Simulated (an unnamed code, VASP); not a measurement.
# CoO in VASP and in the unnamed code

Contents of INCAR:

```
SYSTEM = CoO
PREC = Accurate ; ENCUT = 700
EDIFF = 1E-7 ; ISMEAR = 0
SIGMA = 0.02 ; LREAL = .False.
LASPH = .True. ; NELM = 200
ALGO = Normal ; ISIF = 3
LWAVE = .False. ; LCHARG = .False.
LMAXMIX = 4 ; LDAU = .True.
LDAUTYPE = 2 ; LDAUL = 2 -1
LDAUU = 3.32 0 ; LDAUJ = 0 0
LDAUPRINT = 1 ; GGA = PE
IBRION = 2 ; NSW = 80
EDIFFG = -0.01 ; GGA_COMPAT = .False.
NELMIN = 4
```

Contents of KPOINTS:

```
regular mesh
0
Gamma
  10 10 10
  0 0 0
```

File POSCAR:

```
CoO
1.0
    2.6612513074      0.0000000000      0.0000000000
    0.0000000000      2.6612513074      0.0000000000
    0.0000000000      0.0000000000      2.6612513074
Co O
1 1
Direct
    0.0000000000      0.0000000000      0.0000000000
    0.5000000000      0.5000000000      0.5000000000
```

Input for the unnamed code:

```yaml
crystal:
  lattice:
    - [2.6612513074, 0.0, 0.0]
    - [0.0, 2.6612513074, 0.0]
    - [0.0, 0.0, 2.6612513074]
  atoms:
    - { symbol: Co, position: [0.0, 0.0, 0.0] }
    - { symbol: O, position: [0.5, 0.5, 0.5] }
basis:
  ecutwfc: 420
kpoints:
  mp_grid: { grid: [10, 10, 10] }
hamiltonian:
  xc: pbe
  hubbard: { sites: [{ species: Co, l: d, u_eff: 3.32 }] }
scf:
  occupations: { method: gaussian, width: 0.02 }
output:
  forces: true
  stress: true
  eigenvalues: true
relax:
  adjacent_minimum: "off"
  f_tol: 0.01
  max_steps: 60
  cell: { stress_tol: 0.05 }
```

Alike in both runs: task relaxation of cell and atoms; functional PBE; k mesh 10 × 10 × 10; occupations gaussian, width 0.02 eV; no spin polarisation; Hubbard terms Co d U = 3.32 eV.

|  | VASP | unnamed code |
| --- | --- | --- |
| version | VASP 6.6.1 | unnamed code |
| potentials or method | VASP PAW PBE potentials, release 64 (Co_sv, O) | scalar-relativistic, plane waves, PAW |
| plane-wave cutoff (eV) | 700 | 420 |
| valence electrons in the cell | 23 | 23 |

The unnamed code gave:

- gap on the k mesh at the Fermi level, each at its own relaxed structure (eV): none
- relaxed volume (Å³/atom): 8.43
- relaxed length of the cell vector where the two differ most in proportion (Å): 2.564

Problem. What did VASP give for the same quantities?

Solution. gap on the k mesh at the Fermi level, each at its own relaxed structure (eV): none; relaxed volume (Å³/atom): 8.37; relaxed length of the cell vector where the two differ most in proportion (Å): 2.558.

The programs project onto different local orbitals, so the same U acts differently, and such runs can settle in different states. A gap of «none» marks a metal or a gap that the smearing closes. The unnamed code's warnings: filled band counts differ across k points.

How long it took:

- unnamed code: 7 s of wall time on 1 thread of an AMD EPYC 9R45 (Zen 5), started by `dft run input.yaml --threads 1 --pin off --max-ram 2560MiB --backend cpu --events-out ev --progress --plain --runs-dir out`.

Each run was timed once on a host shared with other jobs, which can slow it. The unnamed code's time covers its whole relaxation, of 8 steps. The unnamed code was a development build. These times show the scale of the cost.
